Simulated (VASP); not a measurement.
H5Pt2, 7 atoms in the cell. Symmetry: P4mm, No. 99, tetragonal system. Conventional cell: a = 3.988 Å, b = 3.988 Å, c = 4.082 Å, α = 90.00°, β = 90.00°, γ = 90.00°. H (site symmetry m) has 2 Pt at 1.72 Å and 5 H at 1.96 to 2.26 Å within 2.3 Å. H (site symmetry 4mm) has 4 Pt at 2.13 Å and 8 H at 2.26 to 2.73 Å within 2.8 Å. Within 2.3 Å of Pt (site symmetry 2mm) lie 6 H at 1.72 to 2.13 Å. The cell was generated, and may not be a known phase.

* Program: VASP 6.6.1
* Task: single point
* Functional: PBE
* Potentials or basis: VASP PAW PBE potentials, release 64 (H, Pt)
* Cutoff: 520 eV
* k mesh: 10 × 10 × 10
* Occupations: gaussian, width 0.1 eV
* Spin: no spin polarisation
* Dipole correction: no
* Further INCAR settings: ALGO = Normal; EDIFF = 1e-07; NBANDS = 22

Potentials or basis: VASP PAW PBE potentials, release 64 (H, Pt).

The run is started by

```console
$ cat potpaw_PBE.64/H/POTCAR potpaw_PBE.64/Pt/POTCAR > POTCAR
$ mpirun -np 1 vasp_std > vasp.out
```

Hardware: 1 thread of Intel(R) Xeon(R) 6975P-C (Granite Rapids) (shared host).

**Question.** How long does it take, and how much memory?

**Answer.** Run time: 61 s on 1 thread of Intel(R) Xeon(R) 6975P-C (Granite Rapids) (shared host), peak memory 0.28 GiB. Counts: scf iterations 14, k points 126.
